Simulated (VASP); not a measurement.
**Al2GaP3: single point with PBE**

Crystal: Al2GaP3.

```
Al Ga P
1.0
     4.55766    0.00000    0.00000
    -2.27883    3.94705    0.00000
     0.00000    0.00000    9.44541
Al Ga P
2 1 3
Cartesian
  0.0000 2.6314 4.7227
  2.2788 1.3157 4.7227
  0.0000 0.0000 0.0000
  0.0000 0.0000 6.9342
  0.0000 0.0000 2.5112
  0.0000 0.0000 4.7227
```

The cell was generated, and may not be a known phase.

```
Program             : VASP 6.6.1
Task                : single point
Functional          : PBE
Potentials or basis : VASP PAW PBE potentials, release 64 (Al, Ga_d, P)
Cutoff              : 500 eV
k mesh              : 5 × 5 × 2
Occupations         : gaussian, width 0.2 eV
Spin                : no spin polarisation
```

```json
{"Pressure": "0.2 GPa", "Largest force": "0.028 eV/Å", "Band gap on the k mesh": "zero (bands 17 and 18 overlap by 0.70 eV)"}
```

Forces in eV/Å, atoms in the order of the input:
```
Al   0.000  0.000  0.000
Al   0.000  0.000  0.000
Ga   0.000  0.000  0.000
P    0.000  0.000 -0.028
P    0.000  0.000  0.028
P    0.000  0.000  0.000
```

Stress tensor (GPa, compression positive):
```
0.12 0.00 0.00
0.00 0.12 0.00
0.00 0.00 0.32
```

Levels at points of the mesh, in eV from the Fermi level:
```tsv
k point	band 14	band 15	band 16	band 17	band 18	band 19	band 20	band 21
(0.00, 0.00, 0.00)	-0.80	-0.80	-0.37	-0.37	0.60	0.60	0.85	1.92
(0.00, 0.00, 0.50)	-0.80	-0.80	-0.54	-0.54	-0.52	0.85	0.99	0.99
```

It used 37 s of CPU time on 1 thread of Intel(R) Xeon(R) Processor (Emerald Rapids), with other jobs on the host.

Caveat: semilocal functionals underestimate gaps, and a narrow one can read as zero.
